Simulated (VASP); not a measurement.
CsH: single point with PBE

CsH:

```
Cs H
1.0
     4.36823    0.00000    0.00000
    -2.18411    3.78300    0.00000
     0.00000    0.00000    7.84906
Cs H
2 2
Direct
  0.00000 0.00000 0.00000
  0.00000 0.00000 0.50000
  0.33333 0.66667 0.25000
  0.66667 0.33333 0.75000
```

| Property | Result |
| --- | --- |
| Program | VASP 6.6.1 |
| Task | single point |
| Functional | PBE |
| Potentials or basis | VASP PAW PBE potentials, release 64 (Cs_sv, H) |
| Cutoff | 500 eV |
| k mesh | 4 × 4 × 4 |
| Occupations | gaussian, width 0.01 eV |
| Spin | no spin polarisation |

```
Pressure               : 0.3 GPa
Band gap on the k mesh : 2.27 eV
```

Levels at points of the mesh, in eV from the valence-band top:
```
           k point  band 8  band 9  band 10  band 11  band 12  band 13
(0.00, 0.00, 0.00)   -7.80   -1.69    -0.13     2.58     3.61     4.96
(0.50, 0.00, 0.00)   -7.71   -1.15     0.00     2.27     3.58     3.99
(0.00, 0.00, 0.50)   -7.98   -0.97    -0.97     3.56     3.56     5.34
(0.50, 0.00, 0.50)   -8.15   -0.61    -0.61     2.98     2.98     5.31
```

Wall time 27 s on 1 thread of Intel Xeon 8481C, with other jobs on the host, peak memory 0.24 GiB.

Caveat: spin-orbit coupling is left out, which moves the levels of the heavy elements. A k mesh can miss the band edges.
